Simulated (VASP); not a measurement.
# Mg7CuO8 (Fm-3m) in VASP: single point with PBEsol+U

Aim: the single point of Mg7CuO8 with PBEsol+U.

Everything below comes from runs of VASP 6.6.1. Logs are shortened: lines on timing, memory, paths and dates and some standing lists are left out, and cuts for length are marked.

### 1 The cell of the first run

It takes space group Fm-3m (No. 225, cubic). The conventional cell has a = 8.427 Å, b = 8.427 Å, c = 8.427 Å, α = 90.00°, β = 90.00°, γ = 90.00°. Cu (site symmetry m-3m) has 6 O at 2.14 Å within 2.8 Å. Within 2.8 Å of Mg (site symmetry mmm) lie 6 O at 2.11 Å. Mg (site symmetry m-3m) has 6 O at 2.08 Å within 2.8 Å. O (site symmetry -43m) has 6 Mg at 2.11 Å within 2.8 Å. O (site symmetry 4mm) has 5 Mg at 2.08 to 2.11 Å and 1 Cu at 2.14 Å within 2.8 Å.

### 2 Single point, PBEsol+U, collinear spin

INCAR reads:

```
SYSTEM = Mg7CuO8
PREC = Accurate
ENCUT = 600
EDIFF = 1E-6
ISMEAR = 0
SIGMA = 0.05
LREAL = .FALSE.
LASPH = .TRUE.
NELM = 200
ALGO = Normal
ISIF = 2
LWAVE = .FALSE.
LCHARG = .FALSE.
ISPIN = 2
MAGMOM = 1 0 0 0 0 0 0 0 0 0 0 0 0 0 0 0
LORBIT = 11
LMAXMIX = 4
LDAU = .TRUE.
LDAUTYPE = 2
LDAUL = 2 -1 -1
LDAUU = 5 0 0
LDAUJ = 0 0 0
LDAUPRINT = 1
GGA = PS
NBANDS = 54
GGA_COMPAT = .FALSE.
```

KPOINTS reads:

```
Automatic mesh
0
G
  4 4 4
  0 0 0
```

POSCAR reads:

```
Mg7CuO8
1.0
    0.0000000000      4.2136000000      4.2136000000
    4.2136000000      0.0000000000      4.2136000000
    4.2136000000      4.2136000000      0.0000000000
Cu Mg O
1 7 8
Direct
    0.0000000000      0.0000000000      0.0000000000
    0.0000000000      0.0000000000      0.5000000000
    0.0000000000      0.5000000000      0.0000000000
    0.0000000000      0.5000000000      0.5000000000
    0.5000000000      0.0000000000      0.0000000000
    0.5000000000      0.0000000000      0.5000000000
    0.5000000000      0.5000000000      0.0000000000
    0.5000000000      0.5000000000      0.5000000000
    0.2500000000      0.2500000000      0.2500000000
    0.2534475723      0.2534475723      0.7465524277
    0.2534475723      0.7465524277      0.2534475723
    0.2534475723      0.7465524277      0.7465524277
    0.7465524277      0.2534475723      0.2534475723
    0.7465524277      0.2534475723      0.7465524277
    0.7465524277      0.7465524277      0.2534475723
    0.7500000000      0.7500000000      0.7500000000
```

Potentials or basis: VASP PAW PBE potentials, release 64 (Cu, Mg, O).

The run is started by

```console
$ cat potpaw_PBE.64/Cu/POTCAR potpaw_PBE.64/Mg/POTCAR potpaw_PBE.64/O/POTCAR > POTCAR
$ mpirun -np 1 vasp_std > vasp.out
```

OUTCAR:

```text
SYSTEM = Mg7CuO8
   PREC = Accurate
   ENCUT = 600
   EDIFF = 1E-6
   ISMEAR = 0
   LREAL = .FALSE.
   LASPH = .TRUE.
   NELM = 200
   ISIF = 2
   ISPIN = 2
   LORBIT = 11
   GGA = PS

 ion  position               nearest neighbor table
   1  0.000  0.000  0.000-  10 2.14  11 2.14  12 2.14  13 2.14  14 2.14  15 2.14   2 2.98   3 2.98
                             5 2.98   2 2.98   4 2.98   6 2.98   3 2.98   4 2.98   7 2.98   5 2.98
   2  0.000  0.000  0.500-   9 2.11  16 2.11  12 2.11  13 2.11  14 2.11  11 2.11   1 2.98   4 2.98
                             6 2.98   1 2.98   3 2.98   5 2.98   3 2.98   4 2.98   8 2.98   5 2.98
   3  0.000  0.500  0.000-   9 2.11  16 2.11  12 2.11  13 2.11  15 2.11  10 2.11   1 2.98   4 2.98
                             7 2.98   2 2.98   4 2.98   8 2.98   1 2.98   2 2.98   5 2.98   5 2.98
   4  0.000  0.500  0.500-   9 2.11  16 2.11  11 2.11  14 2.11  15 2.11  10 2.11   2 2.98   3 2.98
                             8 2.98   1 2.98   3 2.98   7 2.98   1 2.98   2 2.98   6 2.98   6 2.98
   5  0.500  0.000  0.000-   9 2.11  16 2.11  11 2.11  14 2.11  15 2.11  10 2.11   1 2.98   6 2.98
                             7 2.98   2 2.98   6 2.98   8 2.98   3 2.98   7 2.98   8 2.98   1 2.98
   6  0.500  0.000  0.500-   9 2.11  16 2.11  12 2.11  13 2.11  15 2.11  10 2.11   2 2.98   5 2.98
                             8 2.98   1 2.98   5 2.98   7 2.98   4 2.98   7 2.98   8 2.98   1 2.98
   7  0.500  0.500  0.000-   9 2.11  16 2.11  12 2.11  13 2.11  14 2.11  11 2.11   3 2.98   5 2.98
                             8 2.98   4 2.98   6 2.98   8 2.98   1 2.98   5 2.98   6 2.98   1 2.98
   8  0.500  0.500  0.500-  10 2.08  11 2.08  12 2.08  13 2.08  14 2.08  15 2.08   4 2.98   6 2.98
                             7 2.98   3 2.98   5 2.98   7 2.98   2 2.98   5 2.98   6 2.98   2 2.98
   9  0.250  0.250  0.250-   2 2.11   3 2.11   4 2.11   5 2.11   6 2.11   7 2.11
  10  0.253  0.253  0.747-   8 2.08   4 2.11   5 2.11   6 2.11   3 2.11   1 2.14
  11  0.253  0.747  0.253-   8 2.08   4 2.11   5 2.11   7 2.11   2 2.11   1 2.14
  12  0.253  0.747  0.747-   8 2.08   3 2.11   6 2.11   7 2.11   2 2.11   1 2.14
  13  0.747  0.253  0.253-   8 2.08   3 2.11   6 2.11   7 2.11   2 2.11   1 2.14
  14  0.747  0.253  0.747-   8 2.08   4 2.11   5 2.11   7 2.11   2 2.11   1 2.14
  15  0.747  0.747  0.253-   8 2.08   4 2.11   5 2.11   6 2.11   3 2.11   1 2.14
  16  0.750  0.750  0.750-   2 2.11   3 2.11   4 2.11   5 2.11   6 2.11   7 2.11

  LATTYP: Found a face centered cubic cell.
 ALAT       =     8.4272000000

  Lattice vectors:

 A1 = (   0.0000000000,   4.2136000000,   4.2136000000)
 A2 = (   4.2136000000,   0.0000000000,   4.2136000000)
 A3 = (   4.2136000000,   4.2136000000,   0.0000000000)

Analysis of symmetry for initial positions (statically):
=====================================================================
 Subroutine PRICEL returns:
 Original cell was already a primitive cell.

 Routine SETGRP: Setting up the symmetry group for a
 face centered cubic supercell.

 Subroutine GETGRP returns: Found 48 space group operations
 (whereof 48 operations were pure point group operations)
 out of a pool of 48 trial point group operations.

The static configuration has the point symmetry O_h .

Analysis of symmetry for dynamics (positions and initial velocities):
=====================================================================
 Subroutine PRICEL returns:
 Original cell was already a primitive cell.

 Routine SETGRP: Setting up the symmetry group for a
 face centered cubic supercell.

 Subroutine GETGRP returns: Found 48 space group operations
 (whereof 48 operations were pure point group operations)
 out of a pool of 48 trial point group operations.

The dynamic configuration has the point symmetry O_h .

Analysis of structural, dynamic, and magnetic symmetry:
=====================================================================
 Subroutine PRICEL returns:
 Original cell was already a primitive cell.

 Routine SETGRP: Setting up the symmetry group for a
 face centered cubic supercell.

 Subroutine GETGRP returns: Found 48 space group operations
 (whereof 48 operations were pure point group operations)
 out of a pool of 48 trial point group operations.

The overall configuration has the point symmetry O_h .

 Subroutine INISYM returns: Found 48 space group operations
 (whereof 48 operations are pure point group operations),
 and found     1 'primitive' translations

----------------------------------------------------------------------------------------

                                     Primitive cell

  volume of cell :     149.6201

  direct lattice vectors                    reciprocal lattice vectors
     0.000000000  4.213600000  4.213600000    -0.118663376  0.118663376  0.118663376
     4.213600000  0.000000000  4.213600000     0.118663376 -0.118663376  0.118663376
     4.213600000  4.213600000  0.000000000     0.118663376  0.118663376 -0.118663376

  length of vectors
     5.958930266  5.958930266  5.958930266     0.205530996  0.205530996  0.205530996

  position of ions in fractional coordinates (direct lattice)
[... 115 lines left out ...]
 LDA+U is selected, type is set to LDAUTYPE =  2
   angular momentum for each species LDAUL =     2   -1   -1
   U (eV)           for each species LDAUU =   5.0  0.0  0.0
   J (eV)           for each species LDAUJ =   0.0  0.0  0.0
   GGA     = PS    functional components
   LHFCALC =     F    Hartree Fock is set to
   AEXX    =    0.0000 exact exchange contribution
   IVDW    =     0    specifies the selected vdW correction
   LEPSILON=     F    determine dielectric tensor
   LRPA    =     F    only Hartree local field effects (RPA)
 spin polarized calculation
 Gauss-broadening in eV      SIGMA  =   0.05
  energy-cutoff  :      600.00
  volume of cell :      149.62
 maximum number of plane-waves:      5044
   NGX = 23   NGY = 23   NGZ = 23

atom =   1  type =  1  l = 2

 onsite density matrix

spin component  1

  0.9682  0.0000 -0.0000 -0.0000  0.0000
  0.0000  0.9682 -0.0000 -0.0000 -0.0000
 -0.0000 -0.0000  1.0025 -0.0000  0.0000
 -0.0000 -0.0000 -0.0000  0.9682  0.0000
  0.0000 -0.0000  0.0000  0.0000  1.0025

spin component  2

  0.9666  0.0000  0.0000 -0.0000  0.0000
  0.0000  0.9666  0.0000  0.0000  0.0000
  0.0000  0.0000  0.7260  0.0000 -0.0000
 -0.0000  0.0000  0.0000  0.9666 -0.0000
  0.0000  0.0000 -0.0000 -0.0000  0.7260

 occupancies and eigenvectors

  o =  0.7260  v =  0.0000  0.0000  0.0000  0.0000  0.0000  0.0000 -0.0000 -0.9891  0.0000 -0.1472      0.0000  0.0000  0.0000  0.0000  0.0000  0.0000  0.0000  0.0000  0.0000  0.0000
  o =  0.7260  v =  0.0000  0.0000  0.0000  0.0000  0.0000  0.0000  0.0000 -0.1472 -0.0000  0.9891      0.0000  0.0000  0.0000  0.0000  0.0000  0.0000  0.0000  0.0000  0.0000  0.0000
  o =  0.9666  v =  0.0000  0.0000  0.0000  0.0000  0.0000  0.0000  0.9824 -0.0000 -0.1867 -0.0000      0.0000  0.0000  0.0000  0.0000  0.0000  0.0000  0.0000  0.0000  0.0000  0.0000
  o =  0.9666  v =  0.0000  0.0000  0.0000  0.0000  0.0000  1.0000  0.0000  0.0000  0.0000  0.0000      0.0000  0.0000  0.0000  0.0000  0.0000  0.0000  0.0000  0.0000  0.0000  0.0000
  o =  0.9666  v =  0.0000  0.0000  0.0000  0.0000  0.0000  0.0000  0.1867 -0.0000  0.9824 -0.0000      0.0000  0.0000  0.0000  0.0000  0.0000  0.0000  0.0000  0.0000  0.0000  0.0000
  o =  0.9682  v =  1.0000  0.0000  0.0000  0.0000  0.0000  0.0000  0.0000  0.0000  0.0000  0.0000      0.0000  0.0000  0.0000  0.0000  0.0000  0.0000  0.0000  0.0000  0.0000  0.0000
  o =  0.9682  v =  0.0000  0.5839  0.0000  0.8118  0.0000  0.0000  0.0000  0.0000  0.0000  0.0000      0.0000  0.0000  0.0000  0.0000  0.0000  0.0000  0.0000  0.0000  0.0000  0.0000
  o =  0.9682  v =  0.0000  0.8118  0.0000 -0.5839 -0.0000  0.0000  0.0000  0.0000  0.0000  0.0000      0.0000  0.0000  0.0000  0.0000  0.0000  0.0000  0.0000  0.0000  0.0000  0.0000
  o =  1.0025  v =  0.0000 -0.0000  0.1308 -0.0000  0.9914  0.0000  0.0000  0.0000  0.0000  0.0000      0.0000  0.0000  0.0000  0.0000  0.0000  0.0000  0.0000  0.0000  0.0000  0.0000
  o =  1.0025  v =  0.0000 -0.0000  0.9914 -0.0000 -0.1308  0.0000  0.0000  0.0000  0.0000  0.0000      0.0000  0.0000  0.0000  0.0000  0.0000  0.0000  0.0000  0.0000  0.0000  0.0000

 number of electron      72.9999994 magnetization       1.0000000

 Free energy of the ion-electron system (eV)
  ---------------------------------------------------
  ext. energy  EPLUGINS =         0.00000000
  ---------------------------------------------------
  free energy    TOTEN  =       -96.16693075 eV

  energy without entropy =      -96.16178899  energy(sigma->0) =      -96.16435987

 E-fermi :   4.6012     XC(G=0): -11.4818

 val. band max:        4.5932090628   @ k =   0.5000   0.0000   0.0000
 cond. band min:       4.6495534313   @ k =  -0.2500   0.5000   0.2500
 fundamental gap:      0.0563443685
 Fermi energy:         4.6012271930

 spin component 1

 k-point     1 :       0.0000    0.0000    0.0000
  band No.  band energies     occupation
      1     -14.0994      1.00000
      2     -12.8264      1.00000
      3     -12.8264      1.00000
      4     -12.8264      1.00000
      5     -12.6583      1.00000
      6     -12.6080      1.00000
[... 397 lines left out ...]
     47      14.6543      0.00000
     48      14.6997      0.00000
 Fermi energy:         4.6012271930

 spin component 2

 k-point     1 :       0.0000    0.0000    0.0000
  band No.  band energies     occupation
      1     -14.0193      1.00000
      2     -12.7084      1.00000
      3     -12.7084      1.00000
      4     -12.7084      1.00000
      5     -12.6606      1.00000
      6     -12.4714      1.00000
[... 397 lines left out ...]
     47      14.6489      0.00000
     48      14.7591      0.00000
 [bands above 48 left out]

------------------------ aborting loop because EDIFF is reached ----------------------------------------

  FORCE on cell =-STRESS in cart. coord.  units (eV):
  Direction    XX          YY          ZZ          XY          YZ          ZX
  --------------------------------------------------------------------------------------
  -------------------------------------------------------------------------------------
  Total       -1.1093040     -1.1093040     -1.1093040      0.0000000      0.0000000     -0.0000000
  in kB      -11.8787639    -11.8787639    -11.8787639      0.0000000      0.0000000     -0.0000000
  external PRESSURE =     -11.8787639 kB  Pullay stress =       0.0000000 kB

 VOLUME and BASIS-vectors are now :
 -----------------------------------------------------------------------------
  energy-cutoff  :      600.00
  volume of cell :      149.62
      direct lattice vectors                 reciprocal lattice vectors
     0.000000000  4.213600000  4.213600000    -0.118663376  0.118663376  0.118663376
     4.213600000  0.000000000  4.213600000     0.118663376 -0.118663376  0.118663376
     4.213600000  4.213600000  0.000000000     0.118663376  0.118663376 -0.118663376

 POSITION                                       TOTAL-FORCE (eV/Angst)
 -----------------------------------------------------------------------------------
      0.00000      0.00000      0.00000         0.000000     -0.000000      0.000000
      2.10680      2.10680      0.00000         0.000000     -0.000000      0.000000
      2.10680      0.00000      2.10680         0.000000     -0.000000      0.000000
      4.21360      2.10680      2.10680         0.000000     -0.000000      0.000000
      0.00000      2.10680      2.10680         0.000000     -0.000000      0.000000
      2.10680      4.21360      2.10680         0.000000     -0.000000      0.000000
[... 8 lines left out ...]
      4.21360      4.21360      6.29135         0.000000     -0.000000      0.201253
      6.32040      6.32040      6.32040         0.000000     -0.000000      0.000000
 -----------------------------------------------------------------------------------
    total drift:                               -0.000000     -0.000000     -0.000000

  FREE ENERGIE OF THE ION-ELECTRON SYSTEM (eV)
  ---------------------------------------------------
  free  energy   TOTEN  =       -96.1669307478 eV

  energy  without entropy=      -96.1617889939  energy(sigma->0) =      -96.16435987

 total charge

# of ion       s       p       d       tot
------------------------------------------
    1        0.308   0.343   9.240   9.891
    2        0.148   0.178   0.079   0.406
    3        0.148   0.178   0.079   0.406
    4        0.148   0.178   0.079   0.406
    5        0.148   0.178   0.079   0.406
    6        0.148   0.178   0.079   0.406
[... 8 lines left out ...]
   15        1.539   3.510   0.000   5.049
   16        1.533   3.542   0.000   5.076
--------------------------------------------------
tot         13.658  29.744   9.798  53.200

 magnetization (x)

# of ion       s       p       d       tot
------------------------------------------
    1       -0.003  -0.004   0.558   0.552
    2       -0.000  -0.001  -0.000  -0.001
    3       -0.000  -0.001  -0.000  -0.001
    4       -0.000  -0.001  -0.000  -0.001
    5       -0.000  -0.001  -0.000  -0.001
    6       -0.000  -0.001  -0.000  -0.001
[... 8 lines left out ...]
   15        0.002   0.066   0.000   0.068
   16       -0.000  -0.001   0.000  -0.001
--------------------------------------------------
tot          0.002   0.393   0.561   0.956
```

It took 6.3 min on 1 thread of Intel Xeon 8481C, shared host; peak memory 0.46 GiB.

Results:

* Free energy: -96.1669 eV
* Pressure: -1.2 GPa
* Largest force: 0.201 eV/Å
* Band gap on the k mesh: zero (filled and empty bands overlap)
* Net moment: 1.00 μB per cell
* Site moments: Cu +0.55; Mg -0.00, +0.01 (each value once); O -0.00, +0.07 (each value once) μB
* Valence electrons inside the program's atomic spheres: Cu 9.89; Mg 0.41, 0.43 (each value once); O 5.08, 5.05 (each value once)

Forces in eV/Å, atoms in the order of the input:
```
Cu   0.000  0.000  0.000
Mg   0.000  0.000  0.000
Mg   0.000  0.000  0.000
Mg   0.000  0.000  0.000
Mg   0.000  0.000  0.000
Mg   0.000  0.000  0.000
Mg   0.000  0.000  0.000
Mg   0.000  0.000  0.000
O    0.000  0.000  0.000
O    0.000  0.000 -0.201
O    0.000 -0.201  0.000
O    0.201  0.000  0.000
O   -0.201  0.000  0.000
O    0.000  0.201  0.000
O    0.000  0.000  0.201
O    0.000  0.000  0.000
```

Levels at points of the mesh, in eV from the Fermi level:
Spin up:
```
           k point  band 33  band 34  band 35  band 36  band 37  band 38  band 39  band 40  band 41  band 42
(0.00, 0.00, 0.00)    -1.50    -1.50    -1.50    -0.91    -0.91     2.99     6.29     6.29     6.29     6.41
(0.50, 0.00, 0.00)    -1.98    -1.85    -1.85    -1.09    -1.09     5.24     5.54     7.77     7.98     7.98
(0.50, 0.50, 0.00)    -2.09    -2.09    -1.96    -1.96    -0.91     6.03     6.54     7.83     7.87     7.87
```
Spin down:
| k point | band 32 | band 33 | band 34 | band 35 | band 36 | band 37 | band 38 | band 39 | band 40 | band 41 |
| --- | --- | --- | --- | --- | --- | --- | --- | --- | --- | --- |
| (0.00, 0.00, 0.00) | -1.87 | -1.41 | -1.41 | -1.41 | 0.21 | 0.21 | 3.03 | 6.31 | 6.31 | 6.31 |
| (0.50, 0.00, 0.00) | -1.81 | -1.81 | -1.77 | -1.77 | -0.01 | -0.01 | 5.32 | 5.57 | 7.82 | 8.01 |
| (0.50, 0.50, 0.00) | -2.05 | -2.05 | -1.85 | -1.85 | -0.67 | 0.21 | 6.15 | 6.58 | 7.89 | 7.89 |

Eigenvalues of the final occupation matrices:
| site | spin | trace | eigenvalues |
| --- | --- | --- | --- |
| site 1 d | 1 | 4.91 | 0.97 0.97 0.97 1.00 1.00 |
| site 1 d | 2 | 4.35 | 0.73 0.73 0.97 0.97 0.97 |

Caveat: semilocal functionals underestimate gaps, and a narrow one can read as zero; the PAW data sets were made with another functional, which shifts forces and pressure a little; a cell with one magnetic atom can't hold antiferromagnetic order, which such compounds often take.

The gap in the log of VASP goes by the Fermi energy; the results here count the filled bands.